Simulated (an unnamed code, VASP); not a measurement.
# Ti3Al5: VASP beside the unnamed code

Contents of INCAR:

```
SYSTEM = Ti3Al5
PREC = Accurate
ENCUT = 500
EDIFF = 1E-6
ISMEAR = 0
SIGMA = 0.15
LREAL = .False.
LASPH = .True.
NELM = 120
ALGO = Normal
ISIF = 2
LWAVE = .False.
LCHARG = .True.
GGA = PS
LELF = .True.
LVHAR = .True.
NBANDS = 36
GGA_COMPAT = .False.
```

The input KPOINTS:

```
regular mesh
0
Gamma
  10 10 6
  0 0 0
```

The input POSCAR:

```
Ti3Al5
1.0
    3.8832951200      0.0000000000      0.0000000000
    0.0000000000      3.8832951200      0.0000000000
    0.0000000000      0.0000000000      8.2968849545
Ti Al
3 5
Direct
   -0.0080223659     -0.0080223659      0.5000000000
    0.4812978483      0.4812978483      0.0000000000
    0.5121626445      0.5121626445      0.5000000000
   -0.0226158967      0.5184618717      0.2523516174
   -0.0226158967      0.5184618717      0.7476483826
    0.5184618717     -0.0226158967      0.2523516174
    0.5184618717     -0.0226158967      0.7476483826
    0.0341417578      0.0341417578      0.0000000000
```

Input for the unnamed code:

```yaml
crystal:
  lattice:
    - [3.88329512, 0.0, 0.0]
    - [0.0, 3.88329512, 0.0]
    - [0.0, 0.0, 8.2968849545]
  atoms:
    - { symbol: Ti, position: [-0.0080223659, -0.0080223659, 0.5] }
    - { symbol: Ti, position: [0.4812978483, 0.4812978483, 0.0] }
    - { symbol: Ti, position: [0.5121626445, 0.5121626445, 0.5] }
    - { symbol: Al, position: [-0.0226158967, 0.5184618717, 0.2523516174] }
    - { symbol: Al, position: [-0.0226158967, 0.5184618717, 0.7476483826] }
    - { symbol: Al, position: [0.5184618717, -0.0226158967, 0.2523516174] }
    - { symbol: Al, position: [0.5184618717, -0.0226158967, 0.7476483826] }
    - { symbol: Al, position: [0.0341417578, 0.0341417578, 0.0] }
basis:
  ecutwfc: 420
kpoints:
  mp_grid: { grid: [10, 10, 6] }
hamiltonian:
  xc: pbesol
scf:
  occupations: { method: gaussian, width: 0.15 }
output:
  forces: true
  stress: true
  eigenvalues: true
  write_density: true
  write_potential: true
  elf: true
  volumetric_format: npy
```

Change from the starting cell: mode 18 (316.1 1/cm) frozen in, largest displacement +0.188 Å.

Alike in both runs: task single point; functional PBEsol; k mesh 10 × 10 × 6; occupations gaussian, width 0.15 eV; no spin polarisation.

|  | VASP | unnamed code |
| --- | --- | --- |
| version | VASP 6.6.1 | unnamed code |
| potentials or method | VASP PAW PBE potentials, release 64 (Ti_sv, Al) | scalar-relativistic, plane waves, PAW |
| plane-wave cutoff (eV) | 500 | 420 |
| valence electrons in the cell | 51 | 51 |

```csv
,VASP,unnamed code,unnamed code less VASP
gap on the k mesh at the Fermi level (eV),none,none,-
pressure (GPa),2.0,1.9,-0.06
"traceless stress, the component that is largest in VASP (GPa)",-1.70,-1.69,+0.001
rms of the force components (eV/Å),0.842,0.840,-0.0027
```

VASP's potentials were made for PBE, not for PBEsol. Atom by atom the forces differ by 0.003 eV/Å (rms over components). A gap of «none» marks a metal or a gap that the smearing closes. The functional is the same, so the differences come from potentials, cutoffs and numerics.

Run times:

- unnamed code: 26 s of wall time on 2 threads of an Intel Xeon Platinum 8375C (Ice Lake), started by `dft run input.yaml --threads 2 --pin off --max-ram 5120MiB --backend cpu --events-out ev --progress --plain --runs-dir out`.

Each run was timed once on a shared host, so it is rough. A time includes anything else that the run computed. The unnamed code was a development build. These times show the scale of the cost.
